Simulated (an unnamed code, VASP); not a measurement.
One calculation of BaZrO3, two programs

```xyz
5
Lattice="4.2456 0.0000 0.0000 0.0000 4.2456 0.0000 0.0000 0.0000 4.2456" Properties=species:S:1:pos:R:3 pbc="T T T"
Ba    2.1228    2.1228    2.1228
Zr    0.0000    0.0000    0.0000
O     0.0000    2.1228    0.0000
O     0.0000    0.0000    2.1228
O     2.1228    0.0000    0.0000
```

Alike in both runs: task relaxation of cell and atoms; functional PBE; k mesh 6 × 6 × 6; occupations gaussian, width 0.02 eV; no spin polarisation.

|  | VASP | unnamed code |
| --- | --- | --- |
| version | VASP 6.6.1 | unnamed code |
| potentials or method | VASP PAW PBE potentials, release 64 (Ba_sv, Zr_sv, O), cutoff 600 eV | scalar-relativistic, plane waves, PAW |
| valence electrons in the cell | 40 | 40 |

|  | VASP | unnamed code | unnamed code less VASP |
| --- | --- | --- | --- |
| gap on the k mesh at the Fermi level, each at its own relaxed structure (eV) | 3.12 | 3.18 | +0.056 |
| relaxed volume (Å³/atom) | 15.19 | 15.12 | -0.070 |
| relaxed cell length with the largest relative difference (Å) | 4.234 | 4.228 | -0.0065 |

Spin-orbit coupling is off throughout.

Time and hardware:

- unnamed code: 10 s of wall time on 1 thread of an Intel Xeon Platinum 8488C (Sapphire Rapids), started by `dft run input.yaml --threads 1 --pin off --max-ram 2560MiB --backend cpu --events-out ev --progress --plain --runs-dir out`.

Each time is that of a single run on a host shared with other jobs, which can slow it. The unnamed code's time covers its whole relaxation, of 4 steps. The unnamed code was a development build. These times show the scale of the cost.
